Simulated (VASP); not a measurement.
# Ge (Fd-3m) in VASP: a series of runs

Ge is run at these levels: PBE, revPBE; tasks: electric field gradients.

Everything below comes from runs of VASP 6.6.1. Logs are shortened: lines on timing, memory, paths and dates and some standing lists are left out, and cuts for length are marked.

**1. The cell of the first run**

The structure is cubic, space group Fd-3m (No. 227). Conventional cell: a = 5.874 Å, b = 5.874 Å, c = 5.874 Å, α = 90.00°, β = 90.00°, γ = 90.00°. Within 3.4 Å of Ge (site symmetry -43m) lie 4 Ge at 2.54 Å.

**2. Electric field gradients, PBE (volume scaled by 1.06)**

INCAR reads:

```
SYSTEM = Ge
PREC = Accurate
ENCUT = 520
EDIFF = 1E-8
ISMEAR = -1
SIGMA = 0.05
LREAL = .FALSE.
LASPH = .TRUE.
NELM = 60
ALGO = Normal
ISIF = 2
LWAVE = .FALSE.
LCHARG = .FALSE.
GGA = PE
LEFG = .TRUE.
NBANDS = 21
```

KPOINTS reads:

```
regular mesh
0
G
  11 11 11
  0 0 0
```

POSCAR reads:

```
Ge
1.0
    0.0000000000      2.9372003299      2.9372003299
    2.9372003299      0.0000000000      2.9372003299
    2.9372003299      2.9372003299      0.0000000000
Ge
2
Direct
    0.0000000000      0.0000000000      0.0000000000
    0.2500000000      0.2500000000      0.2500000000
```

Potentials or basis: VASP PAW PBE potentials, release 64 (Ge_d).

Run with:

```sh
$ cat potpaw_PBE.64/Ge_d/POTCAR > POTCAR
$ mpirun -np 1 vasp_std > vasp.out
```

OUTCAR:

```text
SYSTEM = Ge
   PREC = Accurate
   ENCUT = 520
   EDIFF = 1E-8
   ISMEAR = -1
   LREAL = .FALSE.
   LASPH = .TRUE.
   NELM = 60
   ISIF = 2
   GGA = PE

 ion  position               nearest neighbor table
   1  0.000  0.000  0.000-   2 2.54   2 2.54   2 2.54   2 2.54
   2  0.250  0.250  0.250-   1 2.54   1 2.54   1 2.54   1 2.54

  LATTYP: Found a face centered cubic cell.
 ALAT       =     5.8744006598

  Lattice vectors:

 A1 = (   0.0000000000,   2.9372003299,   2.9372003299)
 A2 = (   2.9372003299,   0.0000000000,   2.9372003299)
 A3 = (   2.9372003299,   2.9372003299,   0.0000000000)

Analysis of symmetry for initial positions (statically):
=====================================================================
 Subroutine PRICEL returns:
 Original cell was already a primitive cell.

 Routine SETGRP: Setting up the symmetry group for a
 face centered cubic supercell.

 Subroutine GETGRP returns: Found 48 space group operations
 (whereof 24 operations were pure point group operations)
 out of a pool of 48 trial point group operations.

The static configuration has the point symmetry T_d .
 The point group associated with its full space group is O_h .

Analysis of symmetry for dynamics (positions and initial velocities):
=====================================================================
 Subroutine PRICEL returns:
 Original cell was already a primitive cell.

 Routine SETGRP: Setting up the symmetry group for a
 face centered cubic supercell.

 Subroutine GETGRP returns: Found 48 space group operations
 (whereof 24 operations were pure point group operations)
 out of a pool of 48 trial point group operations.

The dynamic configuration has the point symmetry T_d .
 The point group associated with its full space group is O_h .

 Subroutine INISYM returns: Found 48 space group operations
 (whereof 24 operations are pure point group operations),
 and found     1 'primitive' translations

----------------------------------------------------------------------------------------

                                     Primitive cell

  volume of cell :      50.6793

  direct lattice vectors                    reciprocal lattice vectors
[... 114 lines left out ...]
   AEXX    =    0.0000 exact exchange contribution
   IVDW    =     0    specifies the selected vdW correction
   LEPSILON=     F    determine dielectric tensor
   LRPA    =     F    only Hartree local field effects (RPA)
 non-spin polarized calculation
  energy-cutoff  :      520.00
  volume of cell :       50.68
 maximum number of plane-waves:      1387
   NGX = 15   NGY = 15   NGZ = 15

 number of electron      27.9999971 magnetization

 Free energy of the ion-electron system (eV)
  ---------------------------------------------------
  ext. energy  EPLUGINS =         0.00000000
  ---------------------------------------------------
  free energy    TOTEN  =        -9.00749490 eV

  energy without entropy =       -9.00583977  energy(sigma->0) =       -9.00666733

 E-fermi :   3.8681     XC(G=0):  -9.4024

 val. band max:        3.8393637434   @ k =   0.4545   0.0000   0.0000
 cond. band min:       3.9559981829   @ k =   0.0000   0.0000   0.0000
 fundamental gap:      0.1166344395
 Fermi energy:         3.8680992586

 k-point     1 :       0.0000    0.0000    0.0000
  band No.  band energies     occupation
      1     -20.7321      2.00000
      2     -20.7321      2.00000
      3     -20.7321      2.00000
      4     -20.7039      2.00000
      5     -20.7039      2.00000
      6     -20.5470      2.00000
[... 565 lines left out ...]
     20      13.0665      0.00000
     21      13.2025      0.00000

 [... further k-points ...]
[... 5 lines left out ...]
  --------------------------------------------------------------------------------------
  -------------------------------------------------------------------------------------
  Total       -0.9442390     -0.9442390     -0.9442390     -0.0000000      0.0000000     -0.0000000
  in kB      -29.8512020    -29.8512020    -29.8512020     -0.0000000      0.0000000     -0.0000000
  external PRESSURE =     -29.8512020 kB  Pullay stress =       0.0000000 kB

 VOLUME and BASIS-vectors are now :
 -----------------------------------------------------------------------------
  energy-cutoff  :      520.00
  volume of cell :       50.68
      direct lattice vectors                 reciprocal lattice vectors
     0.000000000  2.937200330  2.937200330    -0.170230132  0.170230132  0.170230132
     2.937200330  0.000000000  2.937200330     0.170230132 -0.170230132  0.170230132
     2.937200330  2.937200330  0.000000000     0.170230132  0.170230132 -0.170230132

 POSITION                                       TOTAL-FORCE (eV/Angst)
 -----------------------------------------------------------------------------------
      0.00000      0.00000      0.00000         0.000000     -0.000000      0.000000
      1.46860      1.46860      1.46860         0.000000      0.000000     -0.000000
 -----------------------------------------------------------------------------------
    total drift:                               -0.000000      0.000000      0.000000

  FREE ENERGIE OF THE ION-ELECTRON SYSTEM (eV)
  ---------------------------------------------------
  free  energy   TOTEN  =        -9.0074948990 eV

  energy  without entropy=       -9.0058397702  energy(sigma->0) =       -9.00666733

 Electric field gradients (V/A^2)
---------------------------------------------------------------------
 ion       V_xx      V_yy      V_zz      V_xy      V_xz      V_yz
---------------------------------------------------------------------
   1      -0.000     0.000     0.000    -0.001    -0.001    -0.001
   2      -0.000     0.000     0.000    -0.001    -0.001    -0.001
---------------------------------------------------------------------

 Electric field gradients after diagonalization (V/A^2)
 (convention: |V_zz| > |V_xx| > |V_yy|)
----------------------------------------------------------------------
 ion       V_xx      V_yy      V_zz     asymmetry (V_yy - V_xx)/ V_zz
----------------------------------------------------------------------
   1       0.001     0.001    -0.003       0.000
   2       0.001     0.001    -0.003       0.000
----------------------------------------------------------------------

           NMR quadrupolar parameters

 Cq : quadrupolar parameter    Cq=e*Q*V_zz/h
 eta: asymmetry parameters     (V_yy - V_xx)/ V_zz
 Q  : nuclear electric quadrupole moment in mb (millibarn)
----------------------------------------------------------------------
 ion       Cq(MHz)       eta       Q (mb)
----------------------------------------------------------------------
   1      -0.000       0.000       1.000
   2      -0.000       0.000       1.000
----------------------------------------------------------------------
```

stdout:

```text
POSCAR found type information on POSCAR Ge
 POSCAR found :  1 types and       2 ions
 scaLAPACK will be used
 LDA part: xc-table for (Slater+PW92), standard interpolation
 POSCAR, INCAR and KPOINTS ok, starting setup
 FFT: planning ... GRIDC
 FFT: planning ... GRID_SOFT
 FFT: planning ... GRID
 WAVECAR not read
 entering main loop
ion   1

ion   2
```

Wall time 18 s (1 thread of Intel Xeon 6975P-C (Granite Rapids), shared host); peak memory 0.2 GiB.

Results:

| Item | Value |
| --- | --- |
| Free energy | -9.0075 eV |
| Pressure | -3.0 GPa |
| Band gap on the k mesh | zero (band 14 reaches 3.96 eV, above the bottom of band 15 at 3.84 eV) |

Caveat: without QUAD_EFG the Cq values of the log hold for a quadrupole moment of 1 mb, not for the nuclei.

**3. Electric field gradients, revPBE**

INCAR reads:

```
SYSTEM = Ge
PREC = Accurate ; ENCUT = 520
EDIFF = 1E-8 ; ISMEAR = 1
SIGMA = 0.025 ; LREAL = .False.
LASPH = .True. ; NELM = 60
ALGO = Normal ; ISIF = 2
LWAVE = .False. ; LCHARG = .False.
GGA = RE ; LEFG = .True.
NBANDS = 21
```

KPOINTS reads:

```
Automatic mesh
0
Gamma
  11 11 11
  0 0 0
```

POSCAR is that of step 2.

Potentials or basis: VASP PAW PBE potentials, release 64 (Ge_d).

Run with:

```sh
$ cat potpaw_PBE.64/Ge_d/POTCAR > POTCAR
$ mpirun -np 1 vasp_std > vasp.out
```

OUTCAR:

```text
SYSTEM = Ge
   PREC = Accurate
   ENCUT = 520
   EDIFF = 1E-8
   ISMEAR = 1
   LREAL = .False.
   LASPH = .True.
   NELM = 60
   ISIF = 2
   GGA = RE

 ion  position               nearest neighbor table
   1  0.000  0.000  0.000-   2 2.54   2 2.54   2 2.54   2 2.54
   2  0.250  0.250  0.250-   1 2.54   1 2.54   1 2.54   1 2.54

  LATTYP: Found a face centered cubic cell.
 ALAT       =     5.8744006598

  Lattice vectors:

 A1 = (   0.0000000000,   2.9372003299,   2.9372003299)
 A2 = (   2.9372003299,   0.0000000000,   2.9372003299)
 A3 = (   2.9372003299,   2.9372003299,   0.0000000000)

Analysis of symmetry for initial positions (statically):
=====================================================================
 Subroutine PRICEL returns:
 Original cell was already a primitive cell.

 Routine SETGRP: Setting up the symmetry group for a
 face centered cubic supercell.

 Subroutine GETGRP returns: Found 48 space group operations
 (whereof 24 operations were pure point group operations)
 out of a pool of 48 trial point group operations.

The static configuration has the point symmetry T_d .
 The point group associated with its full space group is O_h .

Analysis of symmetry for dynamics (positions and initial velocities):
=====================================================================
 Subroutine PRICEL returns:
 Original cell was already a primitive cell.

 Routine SETGRP: Setting up the symmetry group for a
 face centered cubic supercell.

 Subroutine GETGRP returns: Found 48 space group operations
 (whereof 24 operations were pure point group operations)
 out of a pool of 48 trial point group operations.

The dynamic configuration has the point symmetry T_d .
 The point group associated with its full space group is O_h .

[... 149 lines left out ...]
 cond. band min:       3.9841255856   @ k =   0.4545   0.0000   0.0000
 fundamental gap:      0.1126904672
 Fermi energy:         3.9763565431

 k-point     1 :       0.0000    0.0000    0.0000
  band No.  band energies     occupation
      1     -20.6708      2.00000
      2     -20.6708      2.00000
      3     -20.6708      2.00000
      4     -20.6430      2.00000
      5     -20.6430      2.00000
      6     -20.4865      2.00000
[... 565 lines left out ...]
     20      13.2668      0.00000
     21      13.3423      0.00000

 [... further k-points ...]
[... 5 lines left out ...]
  --------------------------------------------------------------------------------------
  -------------------------------------------------------------------------------------
  Total       -0.6312560     -0.6312560     -0.6312560     -0.0000000      0.0000000     -0.0000000
  in kB      -19.9565468    -19.9565468    -19.9565468     -0.0000000      0.0000000     -0.0000000
  external PRESSURE =     -19.9565468 kB  Pullay stress =       0.0000000 kB

 VOLUME and BASIS-vectors are now :
 -----------------------------------------------------------------------------
  energy-cutoff  :      520.00
  volume of cell :       50.68
      direct lattice vectors                 reciprocal lattice vectors
     0.000000000  2.937200330  2.937200330    -0.170230132  0.170230132  0.170230132
     2.937200330  0.000000000  2.937200330     0.170230132 -0.170230132  0.170230132
     2.937200330  2.937200330  0.000000000     0.170230132  0.170230132 -0.170230132

 POSITION                                       TOTAL-FORCE (eV/Angst)
 -----------------------------------------------------------------------------------
      0.00000      0.00000      0.00000         0.000000      0.000000      0.000000
      1.46860      1.46860      1.46860        -0.000000     -0.000000     -0.000000
 -----------------------------------------------------------------------------------
    total drift:                               -0.000000      0.000000      0.000000

  FREE ENERGIE OF THE ION-ELECTRON SYSTEM (eV)
  ---------------------------------------------------
  free  energy   TOTEN  =        -8.4545912784 eV

  energy  without entropy=       -8.4545606730  energy(sigma->0) =       -8.45458108

 Electric field gradients (V/A^2)
---------------------------------------------------------------------
 ion       V_xx      V_yy      V_zz      V_xy      V_xz      V_yz
---------------------------------------------------------------------
   1      -0.000     0.000     0.000    -0.001    -0.001    -0.001
   2      -0.000     0.000     0.000    -0.001    -0.001    -0.001
---------------------------------------------------------------------

 Electric field gradients after diagonalization (V/A^2)
 (convention: |V_zz| > |V_xx| > |V_yy|)
----------------------------------------------------------------------
 ion       V_xx      V_yy      V_zz     asymmetry (V_yy - V_xx)/ V_zz
----------------------------------------------------------------------
   1       0.001     0.001    -0.003       0.000
   2       0.001     0.001    -0.003       0.000
----------------------------------------------------------------------

           NMR quadrupolar parameters

 Cq : quadrupolar parameter    Cq=e*Q*V_zz/h
 eta: asymmetry parameters     (V_yy - V_xx)/ V_zz
 Q  : nuclear electric quadrupole moment in mb (millibarn)
----------------------------------------------------------------------
 ion       Cq(MHz)       eta       Q (mb)
----------------------------------------------------------------------
   1      -0.000       0.000       1.000
   2      -0.000       0.000       1.000
----------------------------------------------------------------------
```

stdout:

```text
POSCAR found type information on POSCAR Ge
 POSCAR found :  1 types and       2 ions
 scaLAPACK will be used
 -----------------------------------------------------------------------------
|                                                                             |
|                                                                             |
|     You enforced a specific xc type in the INCAR file but a different       |
|     I HOPE YOU KNOW WHAT YOU ARE DOING!                                     |
|                                                                             |
 -----------------------------------------------------------------------------

 LDA part: xc-table for (Slater+PW92), standard interpolation
 POSCAR, INCAR and KPOINTS ok, starting setup
 FFT: planning ... GRIDC
 FFT: planning ... GRID_SOFT
 FFT: planning ... GRID
 WAVECAR not read
 entering main loop
ion   1

ion   2
```

It took 19 s on 1 thread of Intel Xeon 6975P-C (Granite Rapids), shared host; peak memory 0.19 GiB.

Results:

- Free energy: -8.4546 eV
- Pressure: -2.0 GPa
- Band gap on the k mesh: zero (band 14 reaches 4.04 eV, above the bottom of band 15 at 3.98 eV)

Levels at points of the mesh, in eV from the Fermi level:
```tsv
k point	band 11	band 12	band 13	band 14	band 15	band 16	band 17	band 18
(0.00, 0.00, 0.00)	-11.88	-0.81	0.06	0.06	0.06	2.57	2.57	2.57
```

Caveat: without QUAD_EFG the Cq values of the log hold for a quadrupole moment of 1 mb, not for the nuclei; the PAW data sets were made with another functional, which shifts forces and pressure a little.
